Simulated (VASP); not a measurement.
Runs of VASP 6.6.1 on PbSe. The structure is that of space group F-43m (No. 216), or close to it. The cells are those of the table. 

```csv
level,cell,k mesh,cutoff (eV),smearing,grid for exact exchange (PRECFOCK),share of exact exchange,screening parameter,gap on the mesh (eV),pressure (GPa)
PBE,"a = 4.993 Å, angles 60.0°, 2 atoms",6 × 6 × 6,500,fermi-dirac 0.02 eV,-,-,-,0.92,-1.8
HSE06,"a = 4.993 Å, angles 60.0°, 2 atoms",4 × 4 × 4,400,gaussian 0.01 eV,Normal,0.25,0.2079 1/Å,(c),(b)
r2SCAN,"a = 4.869, b = 4.869, c = 4.841 Å, angles 60.2, 60.2, 59.6°, 2 atoms",6 × 6 × 6,550,gaussian 0.01 eV,-,-,-,0.92,-0.4
HSE06,"a = 4.869, b = 4.869, c = 4.841 Å, angles 60.2, 60.2, 59.6°, 2 atoms",4 × 4 × 4,400,gaussian 0.01 eV,Normal,0.25,0.2079 1/Å,1.08,-0.3
r2SCAN,"a = 4.993 Å, angles 60.0°, 2 atoms",6 × 6 × 6,550,gaussian 0.01 eV,-,-,-,1.11,(a)
```

Alike in all rows: task single point; potentials or basis VASP PAW PBE potentials, release 64 (Pb_d, Se); no spin polarisation.

Question: Estimate the missing entries.

Answer: (a) -2.6; (b) -2.5; (c) 1.29.

Caveats: the structure was generated, so it needn't be the stable form of PbSe; spin-orbit coupling is left out, which moves the levels of the heavy elements; the PAW data sets were made with another functional, which shifts forces and pressure a little (at least some runs).

A k mesh can miss the band edges, and the runs leave out spin-orbit coupling on Pb, Se.

Wall time of the runs with 2 atoms in the input: PBE single point, 41 s; r2SCAN single point (2 runs), 3.1 to 4.8 min each; HSE06 single point (2 runs), 20 to 23 min each. They ran on one MPI rank of Intel Xeon 8259CL. Launch command: `mpirun -np 1 vasp_std > vasp.out`. The times give a sense of scale, and aren't a controlled comparison. The hosts were shared with other jobs.
